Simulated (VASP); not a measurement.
# MnNiB3 (Pm-3m) in VASP: further runs, part 3 of 3

VASP 6.6.1. Earlier steps stand in the parts before.

### Step 5. Relaxation of cell and atoms, PBE

Input file INCAR:

```
PREC = Accurate
ENCUT = 600
EDIFF = 1E-6
ISMEAR = 0
SIGMA = 0.1
LREAL = False
LASPH = True
NELM = 100
ALGO = Normal
ISIF = 3
LWAVE = False
LCHARG = False
GGA = PE
IBRION = 2
NSW = 100
EDIFFG = -0.01
```

Input file KPOINTS:

```
regular mesh
0
Gamma
  10 10 10
```

Input file POSCAR:

```
MnNiB3
1.0
    3.7196677341      0.0000000000      0.0000000000
    0.0000000000      3.7196677341      0.0000000000
    0.0000000000      0.0000000000      3.7196677341
Mn Ni B
1 1 3
Direct
    0.5000000000      0.5000000000      0.5000000000
    0.0000000000      0.0000000000      0.0000000000
    0.0000000000      0.5000000000      0.5000000000
    0.5000000000      0.5000000000      0.0000000000
    0.5000000000      0.0000000000      0.5000000000
```

Potentials or basis: VASP PAW PBE potentials, release 64 (Mn_pv, Ni, B).

On the command line:

```sh
cat potpaw_PBE.64/Mn_pv/POTCAR potpaw_PBE.64/Ni/POTCAR potpaw_PBE.64/B/POTCAR > POTCAR
mpirun -np 1 vasp_std > vasp.out
```

OUTCAR:

```text
PREC = Accurate
   ENCUT = 600
   EDIFF = 1E-6
   ISMEAR = 0
   LREAL = False
   LASPH = True
   NELM = 100
   ISIF = 3
   GGA = PE
   IBRION = 2
   NSW = 100
   EDIFFG = -0.01

 ion  position               nearest neighbor table
   1  0.500  0.500  0.500-   3 1.86   4 1.86   5 1.86   4 1.86   5 1.86   3 1.86
   2  0.000  0.000  0.000-
   3  0.000  0.500  0.500-   1 1.86   1 1.86
   4  0.500  0.500  0.000-   1 1.86   1 1.86
   5  0.500  0.000  0.500-   1 1.86   1 1.86

  LATTYP: Found a simple cubic cell.
 ALAT       =     3.7196677341

  Lattice vectors:

 A1 = (   3.7196677341,   0.0000000000,   0.0000000000)
 A2 = (   0.0000000000,   3.7196677341,   0.0000000000)
 A3 = (   0.0000000000,   0.0000000000,   3.7196677341)

Analysis of symmetry for initial positions (statically):
=====================================================================
 Subroutine PRICEL returns:
 Original cell was already a primitive cell.

 Routine SETGRP: Setting up the symmetry group for a
 simple cubic supercell.

 Subroutine GETGRP returns: Found 48 space group operations
 (whereof 48 operations were pure point group operations)
 out of a pool of 48 trial point group operations.

The static configuration has the point symmetry O_h .

Analysis of symmetry for dynamics (positions and initial velocities):
=====================================================================
 Subroutine PRICEL returns:
 Original cell was already a primitive cell.

 Routine SETGRP: Setting up the symmetry group for a
 simple cubic supercell.

 Subroutine GETGRP returns: Found 48 space group operations
 (whereof 48 operations were pure point group operations)
 out of a pool of 48 trial point group operations.

The dynamic configuration has the point symmetry O_h .

 Subroutine INISYM returns: Found 48 space group operations
 (whereof 48 operations are pure point group operations),
 and found     1 'primitive' translations

----------------------------------------------------------------------------------------

                                     Primitive cell

  volume of cell :      51.4651

  direct lattice vectors                    reciprocal lattice vectors
     3.719667734  0.000000000  0.000000000     0.268841217  0.000000000  0.000000000
     0.000000000  3.719667734  0.000000000     0.000000000  0.268841217  0.000000000
     0.000000000  0.000000000  3.719667734     0.000000000  0.000000000  0.268841217

  length of vectors
     3.719667734  3.719667734  3.719667734     0.268841217  0.268841217  0.268841217

  position of ions in fractional coordinates (direct lattice)
     0.500000000  0.500000000  0.500000000
     0.000000000  0.000000000  0.000000000
     0.000000000  0.500000000  0.500000000
     0.500000000  0.500000000  0.000000000
     0.500000000  0.000000000  0.500000000

  ion indices of the primitive-cell ions
   primitive index   ion index
                 1           1
                 2           2
                 3           3
                 4           4
                 5           5

----------------------------------------------------------------------------------------

 KPOINTS: regular mesh

Automatic generation of k-mesh.
[... 25 lines left out ...]
  0.200000  0.000000  0.000000      6.000000
  0.300000  0.000000  0.000000      6.000000
  0.400000  0.000000  0.000000      6.000000
  0.500000  0.000000  0.000000      3.000000
[... 16 lines left out ...]
  0.200000  0.100000  0.100000     24.000000
  0.300000  0.100000  0.100000     24.000000
 [... further k-points ...]
   k-points           NKPTS =     56   k-points in BZ     NKDIM =     56   number of bands    NBANDS=     20
   number of dos      NEDOS =    301   number of ions     NIONS =      5
   total plane-waves  NPLWV =  27000
   dimension x,y,z NGX =    30 NGY =   30 NGZ =   30
   dimension x,y,z NGXF=    60 NGYF=   60 NGZF=   60
   ions per type =               1   1   3
   NGX,Y,Z   is equivalent  to a cutoff of  13.41, 13.41, 13.41 a.u.
   NGXF,Y,Z  is equivalent  to a cutoff of  26.82, 26.82, 26.82 a.u.
 SYSTEM =  unknown system
   PREC   = accura    normal or accurate (medium, high low for compatibility)
   ISTART =      0    job   : 0-new  1-cont  2-samecut
   ICHARG =      2    charge: 1-file 2-atom 10-const
   ISPIN  =      1    spin polarized calculation?
   LNONCOLLINEAR =      F non collinear calculations
   LSORBIT =      F    spin-orbit coupling
   LASPH  =      T    aspherical Exc in radial PAW
   ENCUT  =  600.0 eV  44.10 Ry    6.64 a.u.   7.43  7.43  7.43*2*pi/ulx,y,z
   NELM   =    100;   NELMIN=  2; NELMDL= -5     # of ELM steps
   EDIFF  = 0.1E-05   stopping-criterion for ELM
   LREAL  =      F    real-space projection
   EDIFFG = -.1E-01   stopping-criterion for IOM
   NSW    =    100    number of steps for IOM
   IBRION =      2    ionic relax: 0-MD 1-quasi-New 2-CG
   NFREE  =      1    steps in history (QN), initial steepest desc. (CG)
   ISIF   =      3    stress and relaxation
   ISYM   =      2    0-nonsym 1-usesym 2-fastsym
   POTIM  = 0.5000    time-step for ionic-motion
   TEBEG  =    0.0;   TEEND  =   0.0 temperature during run
   PSTRESS=    0.0 pullay stress
   NELECT =      32.0000    total number of electrons
   NUPDOWN=      -1.0000    fix difference up-down
   EMIN   =  10.00;   EMAX   =-10.00  energy-range for DOS
   EFERMI =   0.00;   METHOD = LEGACY
   ISMEAR =     0;   SIGMA  =   0.10  broadening in eV -4-tet -1-fermi 0-gaus
   EFERMI_NEDOS =   21; number of points for ismear=-14 and -15
   IALGO  =     38    algorithm
   IMIX   =      4    mixing-type and parameters
     AMIX     =   0.40;   BMIX     =  1.00
     AMIX_MAG =   1.60;   BMIX_MAG =  1.00
  volume/ion in A,a.u.               =      10.29        69.46
  Fermi-wavevector in a.u.,A,eV,Ry     =   1.397293  2.640500 26.564375  1.952426
  Thomas-Fermi vector in A             =   2.520563
   LORBIT       =      0    0 simple, 1 ext, 2 COOP (PROOUT), +10 PAW based schemes
   GGA     = PE    functional components
   LHFCALC =     F    Hartree Fock is set to
   AEXX    =    0.0000 exact exchange contribution
   IVDW    =     0    specifies the selected vdW correction
   LEPSILON=     F    determine dielectric tensor
   LRPA    =     F    only Hartree local field effects (RPA)
 conjugate gradient relaxation of ions
 non-spin polarized calculation
 Gauss-broadening in eV      SIGMA  =   0.10
  energy-cutoff  :      600.00
  volume of cell :       51.47
 maximum number of plane-waves:      1743
 NGX is ok and might be reduce to    30
   NGX = 15   NGY = 15   NGZ = 15

 number of electron      31.9999987 magnetization

 Free energy of the ion-electron system (eV)
  ---------------------------------------------------
  ext. energy  EPLUGINS =         0.00000000
  ---------------------------------------------------
  free energy    TOTEN  =       -29.51796933 eV

  energy without entropy =      -29.49998896  energy(sigma->0) =      -29.50897914

 E-fermi :   6.2297     XC(G=0): -11.8051

 val. band max:        6.2205074902   @ k =   0.5000   0.5000   0.3000
 cond. band min:       6.2301279000   @ k =   0.2000   0.1000   0.1000
 fundamental gap:      0.0096204098
 Fermi energy:         6.2297394417

 k-point     1 :       0.0000    0.0000    0.0000
  band No.  band energies     occupation
      1     -41.1340      2.00000
      2     -41.1340      2.00000
      3     -41.1340      2.00000
      4      -4.8787      2.00000
      5       0.7655      2.00000
      6       0.7655      2.00000
[... 541 lines left out ...]
     19       9.3062      0.00000
     20      10.4918      0.00000

 [... further k-points ...]

------------------------ aborting loop because EDIFF is reached ----------------------------------------

  FORCE on cell =-STRESS in cart. coord.  units (eV):
  Direction    XX          YY          ZZ          XY          YZ          ZX
  --------------------------------------------------------------------------------------
  -------------------------------------------------------------------------------------
  Total        0.0166065      0.0166065      0.0166065     -0.0000000     -0.0000000      0.0000000
  in kB        0.5169815      0.5169815      0.5169815     -0.0000000     -0.0000000      0.0000000
  external PRESSURE =       0.5169815 kB  Pullay stress =       0.0000000 kB

 VOLUME and BASIS-vectors are now :
 -----------------------------------------------------------------------------
  energy-cutoff  :      600.00
  volume of cell :       51.47
      direct lattice vectors                 reciprocal lattice vectors
     3.719667734  0.000000000  0.000000000     0.268841217  0.000000000  0.000000000
     0.000000000  3.719667734  0.000000000     0.000000000  0.268841217  0.000000000
     0.000000000  0.000000000  3.719667734     0.000000000  0.000000000  0.268841217

 POSITION                                       TOTAL-FORCE (eV/Angst)
 -----------------------------------------------------------------------------------
      1.85983      1.85983      1.85983         0.000000      0.000000      0.000000
      0.00000      0.00000      0.00000         0.000000      0.000000      0.000000
      0.00000      1.85983      1.85983         0.000000      0.000000      0.000000
      1.85983      1.85983      0.00000         0.000000      0.000000      0.000000
      1.85983      0.00000      1.85983         0.000000      0.000000      0.000000
 -----------------------------------------------------------------------------------
    total drift:                                0.000000      0.000000      0.000000

  FREE ENERGIE OF THE ION-ELECTRON SYSTEM (eV)
  ---------------------------------------------------
  free  energy   TOTEN  =       -29.5179693252 eV

  energy  without entropy=      -29.4999889589  energy(sigma->0) =      -29.50897914

 reached required accuracy - stopping structural energy minimisation
```

OSZICAR:

```text
N       E                     dE             d eps       ncg     rms          rms(c)
DAV:   1     0.249118701851E+03    0.24912E+03   -0.18257E+04  2328   0.203E+03
DAV:   2    -0.173009388029E+02   -0.26642E+03   -0.25785E+03  2240   0.438E+02
DAV:   3    -0.351857130539E+02   -0.17885E+02   -0.16615E+02  2796   0.116E+02
DAV:   4    -0.360755406572E+02   -0.88983E+00   -0.85242E+00  2984   0.225E+01
DAV:   5    -0.361094951214E+02   -0.33954E-01   -0.33565E-01  3140   0.431E+00    0.332E+01
DAV:   6    -0.590623824345E+02   -0.22953E+02   -0.32196E+02  2640   0.237E+02    0.652E+01
DAV:   7    -0.364196694838E+02    0.22643E+02   -0.60935E+01  2804   0.911E+01    0.202E+01
DAV:   8    -0.312281605913E+02    0.51915E+01   -0.25643E+01  3032   0.806E+01    0.161E+01
DAV:   9    -0.295368661797E+02    0.16913E+01   -0.57198E+00  3404   0.404E+01    0.505E+00
DAV:  10    -0.295451968327E+02   -0.83307E-02   -0.42342E-01  2364   0.579E+00    0.284E+00
DAV:  11    -0.295179618496E+02    0.27235E-01   -0.10098E-01  3336   0.549E+00    0.384E-01
DAV:  12    -0.295187607076E+02   -0.79886E-03   -0.56609E-03  3284   0.120E+00    0.391E-01
DAV:  13    -0.295181182389E+02    0.64247E-03   -0.34476E-03  3384   0.108E+00    0.142E-01
DAV:  14    -0.295180590966E+02    0.59142E-04   -0.22322E-04  2448   0.156E-01    0.111E-01
DAV:  15    -0.295179738500E+02    0.85247E-04   -0.11397E-04  3416   0.174E-01    0.266E-02
DAV:  16    -0.295179698312E+02    0.40188E-05   -0.16853E-05  3220   0.431E-02    0.835E-03
DAV:  17    -0.295179693252E+02    0.50604E-06   -0.83694E-07  1368   0.137E-02
   1 F= -.29517969E+02 E0= -.29508979E+02  d E =-.295180E+02
```

CONTCAR:

```text
MnNiB3
   1.00000000000000
     3.7196677341000002    0.0000000000000000    0.0000000000000000
     0.0000000000000000    3.7196677341000002    0.0000000000000000
     0.0000000000000000    0.0000000000000000    3.7196677341000002
  Mn              Ni              B
     1     1     3
Direct
     0.5000000000000000    0.5000000000000000    0.5000000000000000
     0.0000000000000000    0.0000000000000000    0.0000000000000000
     0.0000000000000000    0.5000000000000000    0.5000000000000000
     0.5000000000000000    0.5000000000000000    0.0000000000000000
     0.5000000000000000    0.0000000000000000    0.5000000000000000

  0.00000000E+00  0.00000000E+00  0.00000000E+00
  0.00000000E+00  0.00000000E+00  0.00000000E+00
  0.00000000E+00  0.00000000E+00  0.00000000E+00
  0.00000000E+00  0.00000000E+00  0.00000000E+00
  0.00000000E+00  0.00000000E+00  0.00000000E+00
```

It took 62 s on 1 thread of Intel Xeon Platinum 8488C (Sapphire Rapids), shared host; peak memory 0.22 GiB.

What came out:

```
Free energy             : -29.5180 eV
Pressure after relaxing : 0.1 GPa
Band gap on the k mesh  : zero (bands 16 and 17 overlap by 0.93 eV)
```

Final structure:
```cif
data_structure
_symmetry_space_group_name_H-M 'P 1'
_symmetry_Int_Tables_number 1
_cell_length_a 3.7197
_cell_length_b 3.7197
_cell_length_c 3.7197
_cell_angle_alpha 90.000
_cell_angle_beta 90.000
_cell_angle_gamma 90.000
_cell_volume 51.47
loop_
_atom_site_label
_atom_site_type_symbol
_atom_site_fract_x
_atom_site_fract_y
_atom_site_fract_z
_atom_site_occupancy
Mn1 Mn 0.50000 0.50000 0.50000 1
Ni1 Ni 0.00000 0.00000 0.00000 1
B1 B 0.00000 0.50000 0.50000 1
B2 B 0.50000 0.50000 0.00000 1
B3 B 0.50000 0.00000 0.50000 1
```

Caveat: the relaxation stopped at its first step, so nothing moved; the run has no spin polarisation. Spin polarisation is off, so any magnetic state and its effect on volume and gap are missing.

### Step 6. Relaxation of cell and atoms, PBE, collinear spin, ferromagnetic start

This run uses another cell than the first one, of 8.28 Å³/atom.

Input file INCAR:

```
  ALGO = Normal
  EDIFF = 1E-6
  EDIFFG = -0.04
  ENCUT = 600
  GGA = PE
  IBRION = 2
  ISIF = 3
  ISMEAR = 0
  ISPIN = 2
  LASPH = T
  LCHARG = F
  LMAXMIX = 4
  LORBIT = 11
  LREAL = F
  LWAVE = F
  MAGMOM = 4 2 0 0 0
  NELM = 150
  NSW = 90
  PREC = Accurate
  SIGMA = 0.1
```

Input file KPOINTS:

```
k-points
0
Gamma
  6 6 6
```

POSCAR, as its differences from that of step 5:

```diff
@@ -2,5 +2,5 @@
 1.0
-    3.7196677341      0.0000000000      0.0000000000
-    0.0000000000      3.7196677341      0.0000000000
-    0.0000000000      0.0000000000      3.7196677341
+    3.4599127400      0.0000000000      0.0000000000
+    0.0000000000      3.4599127400      0.0000000000
+    0.0000000000      0.0000000000      3.4599127400
 Mn Ni B
```

Potentials or basis: VASP PAW PBE potentials, release 64 (Mn_pv, Ni, B).

On the command line:

```sh
cat potpaw_PBE.64/Mn_pv/POTCAR potpaw_PBE.64/Ni/POTCAR potpaw_PBE.64/B/POTCAR > POTCAR
mpirun -np 1 vasp_std > vasp.out
```

Run time: 2.5 min. Hardware: 1 thread of Intel Xeon Platinum 8488C (Sapphire Rapids), shared host; peak memory 0.2 GiB.

It converged, with:

```
Free energy                                           : -29.4889 eV
Relaxed volume                                        : 10.31 Å³/atom
Relaxed cell                                          : a = 3.721 Å, b = 3.721 Å, c = 3.721 Å, α = 90.00°, β = 90.00°, γ = 90.00°
Space group after relaxing (to 0.1 Å)                 : Pm-3m (No. 221)
Energy gained by relaxing                             : 276.0 meV/atom
Ionic steps                                           : 3
Pressure after relaxing                               : -0.3 GPa
Band gap on the k mesh                                : zero (filled and empty bands overlap)
Net moment                                            : 0.00 μB per cell
Valence electrons inside the program's atomic spheres : Mn 12.89; Ni 8.87; B 1.69
```

The path:
```csv
step,energy change (eV),largest force (eV/Å),pressure (GPa),volume (Å³)
1,0.0000,0.0000,52.58,41.42
2,-0.8452,0.0000,-17.85,59.94
3,-1.3801,0.0000,-0.29,51.53
```

Final structure:
```
Mn Ni B
1.0
     3.72124    0.00000    0.00000
     0.00000    3.72124    0.00000
     0.00000    0.00000    3.72124
Mn Ni B
1 1 3
Direct
  0.50000 0.50000 0.50000
  0.00000 0.00000 0.00000
  0.00000 0.50000 0.50000
  0.50000 0.50000 0.00000
  0.50000 0.00000 0.50000
```

Levels at points of the mesh, in eV from the Fermi level:
Spin up:
```tsv
k point	band 12	band 13	band 14	band 15	band 16	band 17	band 18	band 19	band 20	band 21
(0.00, 0.00, 0.00)	-1.34	-1.04	-1.04	-0.15	-0.15	-0.15	3.51	3.51	3.51	4.12
(0.50, 0.00, 0.00)	-2.05	-1.02	-0.89	-0.45	0.77	0.77	2.50	2.98	4.10	4.10
(0.50, 0.50, 0.00)	-0.87	-0.86	-0.48	-0.24	-0.24	1.11	1.78	2.56	2.56	5.20
(0.50, 0.50, 0.50)	-3.07	-0.80	-0.80	-0.10	-0.10	-0.10	1.17	2.46	2.46	2.46
```
Spin down:
```tsv
k point	band 12	band 13	band 14	band 15	band 16	band 17	band 18	band 19	band 20	band 21
(0.00, 0.00, 0.00)	-1.33	-1.04	-1.04	-0.15	-0.15	-0.15	3.51	3.51	3.51	4.12
(0.50, 0.00, 0.00)	-2.05	-1.02	-0.89	-0.45	0.77	0.77	2.50	2.98	4.10	4.10
(0.50, 0.50, 0.00)	-0.87	-0.86	-0.48	-0.24	-0.24	1.11	1.78	2.56	2.56	5.20
(0.50, 0.50, 0.50)	-3.07	-0.80	-0.80	-0.10	-0.10	-0.10	1.17	2.46	2.46	2.46
```

Caveat: the volume moved by over 15 % at a fixed basis, so the end points are rough; the moments typed at the start vanished in this run.

### Step 7. Overview

```csv
task,spin,cell,k mesh,cutoff (eV),gap on the mesh (eV),pressure (GPa)
single point,off,"a = 3.721 Å, 5 atoms",10 × 10 × 10,520,none,0.0
single point,"collinear, ferromagnetic start","a = 3.720 Å, 5 atoms",6 × 6 × 6,520,none,1.2
relaxation of cell and atoms,off,"relaxed from a = 3.720 Å, 5 atoms",10 × 10 × 10,600,none,0.1
```

Alike in all rows: level PBE; potentials or basis VASP PAW PBE potentials, release 64 (Mn_pv, Ni, B); smearing gaussian 0.1 eV.

Caveats: the relaxation stopped at its first step, so nothing moved (at least some runs).

Total energies depend on the potentials used, so only differences within one code and one set of settings carry meaning.

The gap in the log of VASP goes by the Fermi energy; the results here count the filled bands.